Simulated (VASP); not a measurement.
Write the native input for VASP 6.6.1 that does the following.

* Task: single point
* Functional: PBE
* Potentials or basis: VASP PAW PBE potentials, release 64 (Sm, Be, B)
* Cutoff: 690 eV
* k mesh: 12 × 12 × 6
* Occupations: gaussian, width 0.1 eV
* Spin: no spin polarisation
* Dipole correction: no
* Second try: not_converged
* Further INCAR settings: ALGO = All; EDIFF = 1e-06; NBANDS = 24

The structure of SmBeB4 lies in POSCAR:

```
SmBeB4
1.0
    3.4472094862      0.0000000000      0.0000000000
    0.0000000000      3.4472094862      0.0000000000
    0.0000000000      0.0000000000      5.9894096027
Sm Be B
1 1 4
Direct
    0.0000000000      0.0000000000      0.0000000000
    0.5000000000      0.5000000000      0.5000000000
    0.5000000000      0.0000000000      0.6432991530
    0.0000000000      0.5000000000      0.3567008470
    0.5000000000      0.0000000000      0.3567008470
    0.0000000000      0.5000000000      0.6432991530
```

The cell was generated, and may not be a known phase.

These files were run (other wordings do the same):

INCAR

```
SYSTEM = SmBeB4
ALGO     = All            ! electronic algorithm
EDIFF    = 1E-6           ! SCF threshold, eV
ENCUT    = 690            ! plane-wave cutoff, eV
GGA      = PE             ! functional
GGA_COMPAT= .False.      
ISEARCH  = 1            
ISIF     = 2              ! what is computed and relaxed
ISMEAR   = 0              ! smearing method
KPAR     = 4            
LASPH    = .True.         ! aspherical terms in the spheres
LCHARG   = .False.        ! write CHGCAR
LMAXMIX  = 6              ! l up to which the mixer works
LREAL    = .False.        ! projectors in reciprocal space
LWAVE    = .False.        ! write WAVECAR
NBANDS   = 24             ! bands
NELM     = 300            ! most SCF steps
PREC     = Accurate       ! precision mode
SIGMA    = 0.1            ! smearing width, eV
```

KPOINTS

```
k-points
0
Gamma
  12 12 6
  0 0 0
```

Potentials or basis: VASP PAW PBE potentials, release 64 (Sm, Be, B).

Run with:

```sh
$ cat potpaw_PBE.64/Sm/POTCAR potpaw_PBE.64/Be/POTCAR potpaw_PBE.64/B/POTCAR > POTCAR
$ mpirun -np 4 vasp_std > vasp.out
```

It gave:

```yaml
Pressure: -4.7 GPa
Largest_force: 0.285 eV/Å
Band_gap_on_the_k_mesh: zero (bands 15 and 16 overlap by 0.11 eV)
```

Caveat: the cell stands under tension; spin-orbit coupling is left out, which moves the levels of the heavy elements; semilocal functionals describe open f shells poorly, which spoils levels, moments and volumes.

Wall time 15 min on 4 MPI ranks on Intel(R) Xeon(R) Platinum 8259CL CPU @ 2.50GHz (Skylake/Cascade Lake), on a shared host, peak memory 0.71 GiB a rank.
